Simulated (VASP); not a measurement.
SrCo2P2: single point with LDA

Crystal: SrCo2P2.

```xyz
5
Lattice="-1.8393 1.8393 5.8969 1.8393 -1.8393 5.8969 1.8393 1.8393 -5.8969" Properties=species:S:1:pos:R:3 pbc="T T T"
Sr    0.0000    0.0000    0.0000
Co    0.0000    1.8393    2.9484
Co    1.8393    0.0000    2.9484
P     0.0000    0.0000    4.1213
P     0.0000    0.0000    7.6724
```

* Program: VASP 6.6.1
* Task: single point
* Functional: LDA
* Potentials or basis: VASP PAW LDA potentials, release 64 (Sr_sv, Co, P)
* Cutoff: 520 eV
* k mesh: 16 × 16 × 16
* Occupations: gaussian, width 0.05 eV
* Spin: no spin polarisation

```
Pressure               : -3.4 GPa
Largest force          : 0.011 eV/Å
Band gap on the k mesh : zero (bands 19 and 20 overlap by 1.97 eV)
```

Forces in eV/Å, atoms in the order of the input:
```
Sr   0.000  0.000  0.000
Co   0.000  0.000  0.000
Co   0.000  0.000  0.000
P    0.000  0.000 -0.011
P    0.000  0.000  0.011
```

Stress tensor (GPa, compression positive):
```
-3.29  0.00  0.00
 0.00 -3.29  0.00
 0.00  0.00 -3.52
```

Levels at points of the mesh, in eV from the Fermi level:
```tsv
k point	band 16	band 17	band 18	band 19	band 20	band 21	band 22	band 23
(0.00, 0.00, 0.00)	-1.12	-0.77	-0.77	-0.35	0.66	2.40	2.40	2.68
(0.50, 0.00, 0.00)	-2.15	-1.73	-1.59	0.36	0.73	0.83	1.75	2.70
(0.50, 0.50, 0.00)	-1.68	-1.65	-1.39	-1.39	-1.35	0.01	0.08	3.55
(0.50, 0.50, 0.50)	-1.03	-0.60	-0.60	-0.35	-0.19	1.24	2.19	2.19
```

Wall time 24 min on 1 thread of Intel(R) Xeon(R) Platinum 8488C (Sapphire Rapids), with other jobs on the host, peak memory 0.82 GiB.

Caveat: the cell stands under tension; the run has no spin polarisation. Spin polarisation is off, so any magnetic state and its effect on volume and gap are missing.
